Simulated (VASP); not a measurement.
The system is Ni.

```
Ni
1.0
     0.00000    1.71044    1.71044
     1.71044    0.00000    1.71044
     1.71044    1.71044    0.00000
Ni
1
Direct
  0.00000 0.00000 0.00000
```

Base run:

```yaml
Program: VASP 6.6.1
Functional: LDA
Potentials_or_basis: VASP PAW LDA potentials, release 64 (Ni)
Cutoff: 520 eV
k_mesh: 16 × 16 × 16
Occupations: fermi-dirac, width 0.1 eV
Spin: no spin polarisation
```

Its results: band gap on the k mesh zero (band 5 reaches 10.32 eV, above the bottom of band 6 at 9.24 eV); pressure 0.1 GPa.

Problem. The run is repeated on the same cell with these changes: cutoff from 520 eV to 600 eV; k mesh from 16 × 16 × 16 to 3 × 3 × 3. What comes out?

Solution. Band gap on the k mesh zero (band 5 reaches 9.42 eV, above the bottom of band 6 at 8.90 eV); pressure 10.9 GPa.

Caveats: some runs use coarse meshes; the run has no spin polarisation.

Of two timed runs behind this (LDA single point), the shorter took 3.1 s of wall time and the longer 13 s, on one MPI rank of Intel Xeon 6975P-C or Intel Xeon 8259CL. Launch command: `mpirun -np 1 vasp_std > vasp.out`. The hosts were shared with other jobs, which can slow a run.
